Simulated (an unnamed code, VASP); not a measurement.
## Li3IF2: VASP beside the unnamed code

Contents of INCAR:

```
SYSTEM = Li3IF2
PREC = Accurate
ENCUT = 600
EDIFF = 1E-7
ISMEAR = 0
SIGMA = 0.01
LREAL = .FALSE.
LASPH = .TRUE.
NELM = 80
ALGO = Normal
ISIF = 3
LWAVE = .FALSE.
LCHARG = .FALSE.
GGA = PE
IBRION = 2
NSW = 80
EDIFFG = -0.001
```

KPOINTS

```
regular mesh
0
G
  6 6 6
  0 0 0
```

The input POSCAR:

```
Li3IF2
1.0
    5.6886819437      0.0000000000      0.0000000000
   -2.8443409719      4.9265430773      0.0000000000
    0.0000000000      0.0000000000      4.2247446706
Li I F
3 1 2
Direct
    0.6256985017      0.6256985017      0.0000000000
    0.0000000000      0.3743014983      0.0000000000
    0.3743014983      0.0000000000      0.0000000000
    0.0000000000      0.0000000000      0.5000000000
    0.6666666667      0.3333333333      0.0000000000
    0.3333333333      0.6666666667      0.0000000000
```

Input for the unnamed code:

```yaml
crystal:
  lattice:
    - [5.6886819437, 0.0, 0.0]
    - [-2.8443409719, 4.9265430773, 0.0]
    - [0.0, 0.0, 4.2247446706]
  atoms:
    - { symbol: Li, position: [0.6256985017, 0.6256985017, 0.0] }
    - { symbol: Li, position: [0.0, 0.3743014983, 0.0] }
    - { symbol: Li, position: [0.3743014983, 0.0, 0.0] }
    - { symbol: I, position: [0.0, 0.0, 0.5] }
    - { symbol: F, position: [0.6666666667, 0.3333333333, 0.0] }
    - { symbol: F, position: [0.3333333333, 0.6666666667, 0.0] }
basis:
  ecutwfc: 420
kpoints:
  mp_grid: { grid: [6, 6, 6] }
hamiltonian:
  xc: pbe
scf:
  occupations: { method: fixed }
output:
  forces: true
  stress: true
  eigenvalues: true
relax:
  adjacent_minimum: "off"
  f_tol: 0.001
  max_steps: 60
  cell: { stress_tol: 0.01 }
```

Alike in both runs: task relaxation of cell and atoms; functional PBE; k mesh 6 × 6 × 6; no spin polarisation.

|  | VASP | unnamed code |
| --- | --- | --- |
| version | VASP 6.6.1 | unnamed code |
| potentials or method | VASP PAW PBE potentials, release 64 (Li_sv, I, F) | scalar-relativistic, plane waves, PAW |
| plane-wave cutoff (eV) | 600 | 420 |
| occupations | gaussian, width 0.01 eV | fixed |
| valence electrons in the cell | 30 | 40 |

VASP gave:

| Item | Value |
| --- | --- |
| gap on the k mesh at the Fermi level, each at its own relaxed structure (eV) | 4.51 |
| relaxed volume (Å³/atom) | 19.52 |
| relaxed length of the cell vector where the two differ most in proportion (Å) | 4.186 |

Task: Which values does the unnamed code return?

Result: gap on the k mesh at the Fermi level, each at its own relaxed structure (eV): 4.49; relaxed volume (Å³/atom): 19.72; relaxed length of the cell vector where the two differ most in proportion (Å): 4.218.

VASP's potentials hold 30 valence electrons a cell and the unnamed code's 40, so a difference there can come from the potentials and not from the codes.

Neither program's run includes spin-orbit coupling. Noted on VASP's run: the cutoff is under 1.25 times that of the potentials, so the pressure is a little rough.

Cost of the runs:

- unnamed code: 29 s of wall time on 1 thread of an Arm Neoverse V2, started by `dft run input.yaml --threads 1 --pin off --max-ram 2048MiB --backend cpu --events-out ev --progress --plain --runs-dir out`.

Each run was timed once on a host shared with other jobs, which can slow it. The unnamed code's time covers its whole relaxation, of 4 steps. The unnamed code was a development build. These times show the scale of the cost.
